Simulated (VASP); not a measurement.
Input of a VASP 6.6.1 run:

File INCAR:

```
SYSTEM = Cu2O
ALGO = Normal
EDIFF = 1E-6
ENCUT = 600
GGA = PE
GGA_COMPAT = .False.
ISIF = 2
ISMEAR = 0
LASPH = .True.
LCHARG = .True.
LELF = .True.
LREAL = .False.
LVHAR = .True.
LWAVE = .False.
NBANDS = 37
NELM = 120
PREC = Accurate
SIGMA = 0.02
```

File KPOINTS:

```
k-points
0
Gamma
  8 8 8
  0 0 0
```

File POSCAR:

```
Cu2O
1.0
    4.3842058658      0.0000000000      0.0000000000
    0.0000000000      4.2589620889      0.0000000000
    0.0000000000      0.0000000000      4.2589620889
Cu O
4 2
Direct
    0.2500000000      0.2500000000      0.2500000000
    0.2500000000      0.7500000000      0.7500000000
    0.7500000000      0.7500000000      0.2500000000
    0.7500000000      0.2500000000      0.7500000000
    0.0000000000      0.0000000000      0.0000000000
    0.5000000000      0.5000000000      0.5000000000
```

Potentials or basis: VASP PAW PBE potentials, release 64 (Cu, O).

Launch:

```bash
$ cat potpaw_PBE.64/Cu/POTCAR potpaw_PBE.64/O/POTCAR > POTCAR
$ mpirun -np 1 vasp_std > vasp.out
```

(1) Estimate the pressure.

(2) What does it give for the band gap on the k mesh?

## Answers

(1) 0.4 GPa.

(2) 0.45 eV.

Caveat: the cell differs from its parent crystal (uniaxial strain along a: +2.0 %, then relaxed in part); semilocal functionals underestimate gaps, and a narrow one can read as zero.

Cost: the PBE single point behind this (6 atoms in its input) took 6.4 min of wall time on one MPI rank of virtual AMD Turin. The host was shared with other jobs, which can slow a run.
